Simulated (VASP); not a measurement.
# Mg3Sb2 (P1) in VASP: single point with PBE

Aim: the single point of Mg3Sb2 with PBE.

All numbers are computed with VASP 6.6.1; they aren't measurements. Logs are shortened: lines on timing, memory, paths and dates and some standing lists are left out, and cuts for length are marked.

## Step 1: The cell of the first run

The typed cell holds 60 atoms: a = 9.164 Å, b = 9.164 Å, c = 21.732 Å, α = 90.00°, β = 90.00°, γ = 120.00°.

## Step 2: Single point, PBE (atoms moved at random)

Input file INCAR:

```
GGA = PE
ISMEAR = 0
SIGMA = 0.03
LWAVE = False
LCHARG = False
ISIF = 2
ISYM = 0
PREC = Accurate
LASPH = True
LREAL = False
ALGO = Normal
EDIFF = 1E-6
NELM = 120
GGA_COMPAT = False
ENCUT = 320
EFERMI = MIDGAP
NSIM = 4
```

Input file KPOINTS:

```
k-points
0
Gamma
  1 1 1
```

Input file POSCAR:

```
Mg3Sb2
1.0
    9.1640000000      0.0000000000      0.0000000000
   -4.5820000000      7.9362568002      0.0000000000
    0.0000000000      0.0000000000     21.7320000000
Sb Mg
24 36
Direct
    0.3399740000      0.1717170000      0.2544620000
    0.3337860000      0.1663630000      0.5874510000
    0.3328590000      0.1639950000      0.9231850000
    0.3326860000      0.6623890000      0.2570580000
    0.3339430000      0.6707460000      0.5903340000
    0.3372650000      0.6653780000      0.9219400000
    0.8306860000      0.1617800000      0.2530330000
    0.8293020000      0.1675610000      0.5893330000
    0.8321310000      0.1663920000      0.9216860000
    0.8291910000      0.6653660000      0.2559810000
    0.8283860000      0.6621470000      0.5868100000
    0.8263550000      0.6621870000      0.9237750000
    0.1687380000      0.3352240000      0.0796070000
    0.1662640000      0.3338170000      0.4123120000
    0.1628950000      0.3341020000      0.7460380000
    0.1618950000      0.8264790000      0.0776020000
    0.1723920000      0.8386720000      0.4118170000
    0.1734860000      0.8331060000      0.7471770000
    0.6661030000      0.3373380000      0.0778780000
    0.6686160000      0.3317130000      0.4090170000
    0.6699780000      0.3366990000      0.7458080000
    0.6671970000      0.8342220000      0.0756970000
    0.6734010000      0.8377680000      0.4121860000
    0.6655400000      0.8279650000      0.7455400000
   -0.0050770000     -0.0037260000     -0.0006050000
   -0.0074410000     -0.0002150000      0.3323700000
    0.0042140000     -0.0009910000      0.6670370000
   -0.0008720000      0.4957950000      0.0008990000
    0.0008210000      0.4988090000      0.3325530000
   -0.0038840000      0.5005940000      0.6685590000
    0.5041050000      0.0055900000      0.0006750000
    0.4978180000     -0.0004430000      0.3318970000
    0.5054740000      0.0060940000      0.6661810000
    0.4976540000      0.5026890000      0.0003170000
    0.5038300000      0.5029680000      0.3318420000
    0.4993400000      0.4989170000      0.6675480000
    0.3354740000      0.1663630000      0.1257900000
    0.3303530000      0.1654890000      0.4580610000
    0.3329450000      0.1685090000      0.7898610000
    0.3351160000      0.6677750000      0.1222640000
    0.3398910000      0.6687810000      0.4574560000
    0.3332020000      0.6637120000      0.7894390000
    0.8364100000      0.1681140000      0.1254430000
    0.8320130000      0.1662120000      0.4565930000
    0.8315860000      0.1669830000      0.7893080000
    0.8298360000      0.6644220000      0.1249230000
    0.8377570000      0.6686840000      0.4551690000
    0.8281400000      0.6602820000      0.7916880000
    0.1659070000      0.3356160000      0.2093800000
    0.1700300000      0.3384900000      0.5429010000
    0.1659190000      0.3349220000      0.8777740000
    0.1676270000      0.8303080000      0.2100100000
    0.1638110000      0.8381900000      0.5420760000
    0.1713500000      0.8326590000      0.8776250000
    0.6670960000      0.3356630000      0.2086760000
    0.6662010000      0.3321520000      0.5439790000
    0.6668160000      0.3324990000      0.8763710000
    0.6664710000      0.8325670000      0.2093390000
    0.6680670000      0.8372260000      0.5428110000
    0.6722330000      0.8384410000      0.8757180000
```

Potentials or basis: VASP PAW PBE potentials, release 64 (Sb, Mg).

On the command line:

```console
$ cat potpaw_PBE.64/Sb/POTCAR potpaw_PBE.64/Mg/POTCAR > POTCAR
$ mpirun -np 8 vasp_std > vasp.out
```

OUTCAR:

```text
GGA = PE
   ISMEAR = 0
   ISIF = 2
   ISYM = 0
   PREC = Accurate
   LASPH = True
   LREAL = False
   EDIFF = 1E-6
   NELM = 120
   ENCUT = 320
   EFERMI = MIDGAP

 ion  position               nearest neighbor table
   1  0.340  0.172  0.254-  55 2.78  37 2.80  49 2.86  52 2.88  32 3.11  35 3.12  26 3.24
   2  0.334  0.166  0.587-  53 2.79  56 2.80  38 2.81  50 2.84  27 3.14  33 3.14  36 3.16
   3  0.333  0.164  0.923-  54 2.81  57 2.84  51 2.86  39 2.90  31 3.11  25 3.15  34 3.17
   4  0.333  0.662  0.257-  49 2.79  52 2.83  58 2.84  40 2.93  35 3.09  29 3.10  32 3.13
   5  0.334  0.671  0.590-  50 2.83  59 2.85  53 2.88  41 2.89  33 3.13  36 3.16  30 3.17
   6  0.337  0.665  0.922-  51 2.79  54 2.81  60 2.84  42 2.88  34 3.08  28 3.19  31 3.20
[... 16 lines left out ...]
  23  0.673  0.838  0.412-  44 2.78  47 2.81  41 2.82  59 2.84  26 3.07  35 3.18  32 3.20
  24  0.666  0.828  0.746-  42 2.80  48 2.81  60 2.83  45 2.85  36 3.11  27 3.18  33 3.19
  25  0.995  0.996  0.999-  22 3.08  12 3.12   9 3.14   3 3.15  16 3.17  13 3.21
  26  0.993  1.000  0.332-  23 3.07   7 3.10  10 3.13  14 3.17  17 3.21   1 3.24
  27  0.004  0.999  0.667-   2 3.14  15 3.17  18 3.18  24 3.18  11 3.19   8 3.21
  28  0.999  0.496  0.001-  16 3.11  19 3.13  13 3.13   9 3.13  12 3.17   6 3.19
  29  0.001  0.499  0.333-   4 3.10  20 3.12  14 3.14  10 3.16   7 3.18  17 3.20
  30  0.996  0.501  0.669-  21 3.09  15 3.14  18 3.15   8 3.15  11 3.16   5 3.17
  31  0.504  0.006  0.001-   3 3.11  22 3.12   9 3.12  19 3.12  16 3.19   6 3.20
  32  0.498  1.000  0.332-  17 3.11   1 3.11  20 3.12   4 3.13   7 3.15  23 3.20
  33  0.505  0.006  0.666-   8 3.06   5 3.13   2 3.14  21 3.14  18 3.17  24 3.19
  34  0.498  0.503  0.000-   6 3.08  12 3.09  22 3.10  13 3.13  19 3.14   3 3.17
  35  0.504  0.503  0.332-  10 3.06   4 3.09   1 3.12  20 3.15  23 3.18  14 3.20
  36  0.499  0.499  0.668-  24 3.11  21 3.14  11 3.15   5 3.16   2 3.16  15 3.17
  37  0.335  0.166  0.126-   1 2.80  19 2.82  13 2.85  16 2.89  55 3.19  52 3.23  49 3.25
  38  0.330  0.165  0.458-  17 2.78   2 2.81  14 2.82  20 2.89  53 3.18  50 3.22  56 3.25
  39  0.333  0.169  0.790-  18 2.82  15 2.83  21 2.84   3 2.90  57 3.25  51 3.26  54 3.28
  40  0.335  0.668  0.122-  13 2.80  16 2.81  22 2.82   4 2.93  58 3.24  52 3.24  49 3.25
  41  0.340  0.669  0.457-  23 2.82  14 2.83  17 2.86   5 2.89  59 3.20  50 3.21  53 3.30
  42  0.333  0.664  0.789-  18 2.77  15 2.78  24 2.80   6 2.88  51 3.24  54 3.25  60 3.28
[... 16 lines left out ...]
  59  0.668  0.837  0.543-   8 2.81  11 2.83  23 2.84   5 2.85  41 3.20  44 3.21  47 3.29
  60  0.672  0.838  0.876-   9 2.79  12 2.82  24 2.83   6 2.84  45 3.21  48 3.22  42 3.28

IMPORTANT INFORMATION: All symmetrisations will be switched off!
NOSYMM: (Re-)initialisation of all symmetry stuff for point group C_1.

----------------------------------------------------------------------------------------

                                     Primitive cell

  volume of cell :    1580.5218

  direct lattice vectors                    reciprocal lattice vectors
     9.164000000  0.000000000  0.000000000     0.109122654  0.063001994  0.000000000
    -4.582000000  7.936256800  0.000000000     0.000000000  0.126003987  0.000000000
     0.000000000  0.000000000 21.732000000     0.000000000  0.000000000  0.046015093

  length of vectors
     9.164000000  9.164000000 21.732000000     0.126003987  0.126003987  0.046015093

  position of ions in fractional coordinates (direct lattice)
     0.339974000  0.171717000  0.254462000
     0.333786000  0.166363000  0.587451000
     0.332859000  0.163995000  0.923185000
     0.332686000  0.662389000  0.257058000
     0.333943000  0.670746000  0.590334000
     0.337265000  0.665378000  0.921940000
[... 52 lines left out ...]
     0.668067000  0.837226000  0.542811000
     0.672233000  0.838441000  0.875718000

  ion indices of the primitive-cell ions
   primitive index   ion index
                 1           1
                 2           2
                 3           3
                 4           4
                 5           5
                 6           6
[... 52 lines left out ...]
                59          59
                60          60

----------------------------------------------------------------------------------------

 KPOINTS: k-points

Automatic generation of k-mesh.
 Grid dimensions read from file:
 generate k-points for:    1    1    1

 Generating k-lattice:

  Cartesian coordinates                     Fractional coordinates (reciprocal lattice)
     0.109122654  0.063001994  0.000000000     1.000000000  0.000000000  0.000000000
     0.000000000  0.126003987  0.000000000     0.000000000  1.000000000  0.000000000
     0.000000000  0.000000000  0.046015093     0.000000000  0.000000000  1.000000000

  Length of vectors
     0.126003987  0.126003987  0.046015093

  Shift w.r.t. Gamma in fractional coordinates (k-lattice)
     0.000000000  0.000000000  0.000000000

 Subroutine IBZKPT returns following result:
 ===========================================

 Found      1 irreducible k-points:

 Following reciprocal coordinates:
            Coordinates               Weight
  0.000000  0.000000  0.000000      1.000000
   k-points           NKPTS =      1   k-points in BZ     NKDIM =      1   number of bands    NBANDS=    128
   number of dos      NEDOS =    301   number of ions     NIONS =     60
   total plane-waves  NPLWV = 373248
   dimension x,y,z NGX =    54 NGY =   54 NGZ =  128
   dimension x,y,z NGXF=   108 NGYF=  108 NGZF=  256
   ions per type =              24  36
   NGX,Y,Z   is equivalent  to a cutoff of   9.80,  9.80,  9.79 a.u.
   NGXF,Y,Z  is equivalent  to a cutoff of  19.59, 19.59, 19.58 a.u.
 SYSTEM =  unknown system
   PREC   = accura    normal or accurate (medium, high low for compatibility)
   ISTART =      0    job   : 0-new  1-cont  2-samecut
   ICHARG =      2    charge: 1-file 2-atom 10-const
   ISPIN  =      1    spin polarized calculation?
   LNONCOLLINEAR =      F non collinear calculations
   LSORBIT =      F    spin-orbit coupling
   LASPH  =      T    aspherical Exc in radial PAW
   ENCUT  =  320.0 eV  23.52 Ry    4.85 a.u.  13.37 13.37 31.70*2*pi/ulx,y,z
   NELM   =    120;   NELMIN=  2; NELMDL= -5     # of ELM steps
   EDIFF  = 0.1E-05   stopping-criterion for ELM
   LREAL  =      F    real-space projection
   EDIFFG = 0.1E-04   stopping-criterion for IOM
   NSW    =      0    number of steps for IOM
   IBRION =     -1    ionic relax: 0-MD 1-quasi-New 2-CG
   NFREE  =      0    steps in history (QN), initial steepest desc. (CG)
   ISIF   =      2    stress and relaxation
   ISYM   =      0    0-nonsym 1-usesym 2-fastsym
   POTIM  = 0.5000    time-step for ionic-motion
   TEBEG  =    0.0;   TEEND  =   0.0 temperature during run

   SCALEE = 1.0000    scale energy and forces
   PSTRESS=    0.0 pullay stress
   NELECT =     192.0000    total number of electrons
   NUPDOWN=      -1.0000    fix difference up-down
   EMIN   =  10.00;   EMAX   =-10.00  energy-range for DOS
   EFERMI =   0.00;   METHOD = MIDGAP
   ISMEAR =     0;   SIGMA  =   0.03  broadening in eV -4-tet -1-fermi 0-gaus
   EFERMI_NEDOS =   21; number of points for ismear=-14 and -15
   IALGO  =     38    algorithm
   IMIX   =      4    mixing-type and parameters
     AMIX     =   0.40;   BMIX     =  1.00
     AMIX_MAG =   1.60;   BMIX_MAG =  1.00
  volume/ion in A,a.u.               =      26.34       177.76
  Fermi-wavevector in a.u.,A,eV,Ry     =   0.810790  1.532171  8.944205  0.657381
  Thomas-Fermi vector in A             =   1.920030
   LORBIT       =      0    0 simple, 1 ext, 2 COOP (PROOUT), +10 PAW based schemes
   GGA     = PE    functional components
   LHFCALC =     F    Hartree Fock is set to
   AEXX    =    0.0000 exact exchange contribution
   IVDW    =     0    specifies the selected vdW correction
   LEPSILON=     F    determine dielectric tensor
   LRPA    =     F    only Hartree local field effects (RPA)

   CSHIFT  =0.1000    complex shift for real part using Kramers Kronig

   OMEGAMAX=  -1.0    maximum frequency
 non-spin polarized calculation
 Gauss-broadening in eV      SIGMA  =   0.03
  energy-cutoff  :      320.00
  volume of cell :     1580.52
 maximum number of plane-waves:     20601
 NGX is ok and might be reduce to    54
   NGX = 27   NGY = 27   NGZ = 63

 number of electron     192.0000001 magnetization

 Free energy of the ion-electron system (eV)
  ---------------------------------------------------
  ext. energy  EPLUGINS =         0.00000000
  ---------------------------------------------------
  free energy    TOTEN  =      -155.66278313 eV

  energy without entropy =     -155.66278283  energy(sigma->0) =     -155.66278298

 E-fermi :   4.5619     XC(G=0):  -8.7133

 val. band max:        4.4594759163   @ k =   0.0000   0.0000   0.0000
 cond. band min:       4.6663056916   @ k =   0.0000   0.0000   0.0000
 fundamental gap:      0.2068297753
 Fermi energy:         4.5619142620

 k-point     1 :       0.0000    0.0000    0.0000
  band No.  band energies     occupation
      1      -5.7403      2.00000
      2      -5.5240      2.00000
      3      -5.4879      2.00000
      4      -4.9385      2.00000
      5      -4.8858      2.00000
      6      -4.6542      2.00000
[... 100 lines left out ...]
    107       5.6711      0.00000
    108       5.6875      0.00000
 [bands above 108 left out]

------------------------ aborting loop because EDIFF is reached ----------------------------------------

  FORCE on cell =-STRESS in cart. coord.  units (eV):
  Direction    XX          YY          ZZ          XY          YZ          ZX
  --------------------------------------------------------------------------------------
  -------------------------------------------------------------------------------------
  Total       35.8337343     38.6584419     -9.2037797     -0.4535128      1.3391986      0.7295172
  in kB       36.3247106     39.1881209     -9.3298853     -0.4597266      1.3575477      0.7395127
  external PRESSURE =      22.0609820 kB  Pullay stress =       0.0000000 kB

 VOLUME and BASIS-vectors are now :
 -----------------------------------------------------------------------------
  energy-cutoff  :      320.00
  volume of cell :     1580.52
      direct lattice vectors                 reciprocal lattice vectors
     9.164000000  0.000000000  0.000000000     0.109122654  0.063001994  0.000000000
    -4.582000000  7.936256800  0.000000000     0.000000000  0.126003987  0.000000000
     0.000000000  0.000000000 21.732000000     0.000000000  0.000000000  0.046015093

 POSITION                                       TOTAL-FORCE (eV/Angst)
 -----------------------------------------------------------------------------------
      2.32871      1.36279      5.52997        -0.128791     -0.156332      0.206028
      2.29654      1.32030     12.76649        -0.167003      0.080910      0.321511
      2.29889      1.30151     20.06266        -0.040237     -0.023682      0.011488
      0.01367      5.25689      5.58638        -0.111267      0.086292      0.052921
     -0.01310      5.32321     12.82914         0.024557      0.042303      0.012347
      0.04193      5.28061     20.03560        -0.007213      0.130093      0.095139
[... 52 lines left out ...]
      2.28600      6.64444     11.79637         0.013157     -0.098870      0.248380
      2.31861      6.65408     19.03110        -0.065793     -0.220490      0.170557
 -----------------------------------------------------------------------------------
    total drift:                                0.000059      0.000083      0.000093

  FREE ENERGIE OF THE ION-ELECTRON SYSTEM (eV)
  ---------------------------------------------------
  free  energy   TOTEN  =      -155.6627831285 eV

  energy  without entropy=     -155.6627828323  energy(sigma->0) =     -155.66278298
```

It took 62 s on 8 MPI ranks of AMD EPYC 7R43 (Zen 3), shared host; peak memory 0.24 GiB.

Results:

- Free energy: -155.6628 eV
- Pressure: 2.2 GPa
- Largest force: 0.475 eV/Å

Forces in eV/Å, atoms in the order of the input:
```
Sb  -0.129 -0.156  0.206
Sb  -0.167  0.081  0.322
Sb  -0.040 -0.024  0.011
Sb  -0.111  0.086  0.053
Sb   0.025  0.042  0.012
Sb  -0.007  0.130  0.095
Sb   0.005  0.089  0.381
Sb   0.277  0.067  0.171
Sb   0.020  0.095  0.140
Sb   0.115  0.142  0.172
Sb   0.034  0.155  0.185
Sb   0.188  0.134  0.103
Sb   0.032 -0.085 -0.174
Sb  -0.052  0.031 -0.179
Sb   0.020 -0.208 -0.209
Sb   0.003  0.069 -0.020
Sb   0.001 -0.087 -0.198
Sb  -0.206  0.093 -0.249
Sb   0.138 -0.130 -0.122
Sb  -0.164 -0.004 -0.067
Sb  -0.155 -0.110 -0.247
Sb   0.007  0.156 -0.036
Sb   0.002 -0.099 -0.222
Sb   0.115  0.091 -0.286
Mg   0.057 -0.021 -0.001
Mg   0.095  0.020  0.058
Mg  -0.076 -0.038  0.028
Mg  -0.037  0.063  0.020
Mg  -0.019 -0.024  0.107
Mg   0.037  0.051 -0.086
Mg  -0.018 -0.051 -0.027
Mg   0.008  0.058  0.070
Mg   0.003 -0.116 -0.016
Mg   0.046 -0.009 -0.043
Mg   0.022 -0.062  0.054
Mg  -0.048  0.075 -0.068
Mg  -0.076 -0.084 -0.384
Mg   0.124  0.168 -0.336
Mg   0.002 -0.057 -0.006
Mg  -0.028 -0.001 -0.007
Mg  -0.159  0.023 -0.108
Mg   0.103  0.074  0.027
Mg  -0.127 -0.021 -0.457
Mg   0.027  0.139 -0.018
Mg   0.066 -0.138 -0.078
Mg   0.031  0.128 -0.212
Mg  -0.012 -0.129 -0.113
Mg   0.165  0.347 -0.054
Mg   0.116 -0.117  0.192
Mg  -0.131 -0.045  0.250
Mg   0.079 -0.080  0.108
Mg  -0.081  0.075  0.138
Mg   0.154 -0.257  0.227
Mg  -0.176 -0.089  0.199
Mg   0.099 -0.053  0.165
Mg   0.003  0.016 -0.145
Mg  -0.093 -0.020  0.247
Mg  -0.053 -0.064  0.007
Mg   0.013 -0.099  0.248
Mg  -0.066 -0.220  0.171
```

Stress tensor (GPa, compression positive):
```
 3.63 -0.05  0.07
-0.05  3.92  0.14
 0.07  0.14 -0.93
```

Levels at points of the mesh, in eV from the Fermi level:
| k point | band 92 | band 93 | band 94 | band 95 | band 96 | band 97 | band 98 | band 99 | band 100 | band 101 |
| --- | --- | --- | --- | --- | --- | --- | --- | --- | --- | --- |
| (0.00, 0.00, 0.00) | -0.57 | -0.56 | -0.42 | -0.40 | -0.10 | 0.10 | 0.11 | 0.12 | 0.14 | 0.14 |

Caveat: the k points lie up to 0.79 Å⁻¹ apart; the cell differs from its parent crystal (atoms moved at random); spin-orbit coupling is left out, which moves the levels of the heavy elements.
